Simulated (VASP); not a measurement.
Crystal: AlPtO.

```
Al O Pt
1.0
     3.33519    0.00000    0.00000
     0.00000    3.32598    0.00000
     0.00000    0.00000    7.06656
Al O Pt
2 2 2
Direct
  0.00000 0.50000 0.07000
  0.50000 0.00000 0.93000
  0.00000 0.00000 0.94000
  0.50000 0.50000 0.06000
  0.00000 0.00000 0.30000
  0.50000 0.50000 0.70000
```

* Program: VASP 6.6.1
* Task: relaxation of the atoms
* Functional: r2SCAN
* Potentials or basis: VASP PAW PBE potentials, release 64 (Al, O, Pt)
* Cutoff: 520 eV
* k mesh: 7 × 7 × 3
* Occupations: fermi-dirac, width 0.1 eV
* Spin: no spin polarisation

At the start: pressure 35.6 GPa; volume 13.06 Å³/atom.

Question: How do energy, volume and symmetry change on relaxing?

Answer: Over 11 steps the energy falls by 1060.5 meV/atom at a fixed cell; space group Pmmn (No. 59, to 0.1 Å) before and after.

The path:
```csv
step,energy change (eV),largest force (eV/Å),pressure (GPa)
1,0.0000,5.5856,35.56
2,-2.7931,3.2106,18.00
3,-5.9335,2.8194,7.52
4,-5.9266,2.5372,10.24
5,-5.9643,2.7010,8.51
6,-6.0680,2.2665,3.23
7,-6.3298,0.6798,5.07
8,-6.3624,0.0639,3.67
9,-6.3627,0.0357,3.53
10,-6.3629,0.0303,3.57
11,-6.3630,0.0291,3.60
```

Final structure:
```yaml
crystal:
  lattice:
    - [3.33519, 0.00000, 0.00000]
    - [0.00000, 3.32598, 0.00000]
    - [0.00000, 0.00000, 7.06656]
  atoms:
    - { symbol: Al, position: [0.00000, 0.50000, 0.12587] }
    - { symbol: Al, position: [0.50000, 0.00000, 0.87413] }
    - { symbol: O, position: [0.00000, 0.00000, 0.96402] }
    - { symbol: O, position: [0.50000, 0.50000, 0.03598] }
    - { symbol: Pt, position: [0.00000, 0.00000, 0.42623] }
    - { symbol: Pt, position: [0.50000, 0.50000, 0.57377] }
```

Caveat: the PAW data sets were made with another functional, which shifts forces and pressure a little.

Time and hardware: the r2SCAN relaxation behind this (6 atoms in its input) took 50 min of wall time on one MPI rank of AMD EPYC (Zen 3). Command: `mpirun -np 1 vasp_std > vasp.out`. The host was shared with other jobs.
